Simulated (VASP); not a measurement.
A run of VASP 6.6.1 is set up as follows.

Contents of INCAR:

```
PREC     = Accurate       # precision mode
ENCUT    = 520            # plane-wave cutoff, eV
EDIFF    = 1E-8           # SCF threshold, eV
ISMEAR   = -1             # smearing method
SIGMA    = 0.01           # smearing width, eV
LREAL    = Auto         
LASPH    = True           # aspherical terms in the spheres
NELM     = 150            # most SCF steps
ALGO     = Normal         # electronic algorithm
ISIF     = 2              # what is computed and relaxed
LWAVE    = False          # write WAVECAR
LCHARG   = False          # write CHGCAR
ISPIN    = 2              # spin polarisation
MAGMOM   = 0 0 0.5 0 0.5 0 0.5 0 0 0 0 0 0 0 0 0 0 0 0 0 0 0 0 # initial moments
LORBIT   = 11             # projections on sites
GGA      = PE             # functional
LEFG     = True         
NBANDS   = 82             # bands
```

Contents of KPOINTS:

```
Automatic mesh
0
Gamma
  4 4 4
```

The input POSCAR:

```
Mg8F15
1.0
    0.0000000000      4.7615000000      4.7615000000
    4.7615000000      0.0000000000      4.7615000000
    4.7615000000      4.7615000000      0.0000000000
Mg F
8 15
Direct
    0.0000000000      0.0000000000      0.0000000000
    0.5000000000      0.5000000000      0.5000000000
    0.0000000000      0.5000000000      0.0000000000
    0.5000000000      0.0000000000      0.5000000000
    0.0000000000      0.0000000000      0.5000000000
    0.5000000000      0.5000000000      0.0000000000
    0.5000000000      0.0000000000      0.0000000000
    0.0000000000      0.5000000000      0.5000000000
    0.6725500000      0.6725500000      0.6725500000
    0.6725500000      0.1725500000      0.9823500000
    0.1725500000      0.6725500000      0.4823500000
    0.9823500000      0.6725500000      0.1725500000
    0.4823500000      0.1725500000      0.6725500000
    0.1725500000      0.9823500000      0.6725500000
    0.6725500000      0.4823500000      0.1725500000
    0.3274500000      0.3274500000      0.3274500000
    0.8274500000      0.8274500000      0.8274500000
    0.8274500000      0.3274500000      0.5176500000
    0.3274500000      0.8274500000      0.0176500000
    0.5176500000      0.8274500000      0.3274500000
    0.0176500000      0.3274500000      0.8274500000
    0.3274500000      0.5176500000      0.8274500000
    0.8274500000      0.0176500000      0.3274500000
```

Potentials or basis: VASP PAW PBE potentials, release 64 (Mg, F).

Run with:

```sh
$ cat potpaw_PBE.64/Mg/POTCAR potpaw_PBE.64/F/POTCAR > POTCAR
$ mpirun -np 1 vasp_std > vasp.out
```

Task: Estimate the net moment.

Result: 1.00 μB per cell.

Task: What does it give for the largest force?

Result: 0.475 eV/Å.

Task: What does it give for the site moments?

Result: Mg +0.00, +0.04 (each value once); F +0.00, +0.01, +0.02 (each value once) μB.

Electric field gradients, principal values (V/Å²):
```csv
atom,least,middle,greatest (by size)
1 Mg,-5.716,-5.716,11.432
2 Mg,-6.118,-6.118,12.236
3 Mg,-3.251,-9.527,12.778
4 Mg,-6.013,-6.112,12.124
5 Mg,-3.251,-9.527,12.778
6 Mg,-6.013,-6.112,12.124
7 Mg,-3.251,-9.527,12.778
8 Mg,-6.013,-6.112,12.124
9 F,22.764,22.764,-45.528
10 F,22.299,23.214,-45.513
11 F,22.589,23.206,-45.795
12 F,22.299,23.214,-45.513
13 F,22.589,23.206,-45.795
14 F,22.299,23.214,-45.513
15 F,22.589,23.206,-45.795
16 F,19.465,19.465,-38.931
17 F,22.757,22.757,-45.515
18 F,18.487,24.222,-42.709
19 F,19.285,28.465,-47.750
20 F,18.487,24.222,-42.709
21 F,19.285,28.465,-47.750
22 F,18.487,24.222,-42.709
23 F,19.285,28.465,-47.750
```

Caveat: the cell differs from its parent crystal (atoms taken out); without QUAD_EFG the Cq values of the log hold for a quadrupole moment of 1 mb, not for the nuclei.

Time and hardware: the VASP run behind this (23 atoms in its input) took 8.6 min of wall time on one MPI rank of Intel Xeon 6975P-C (Granite Rapids). The host was shared, so the time is rough.
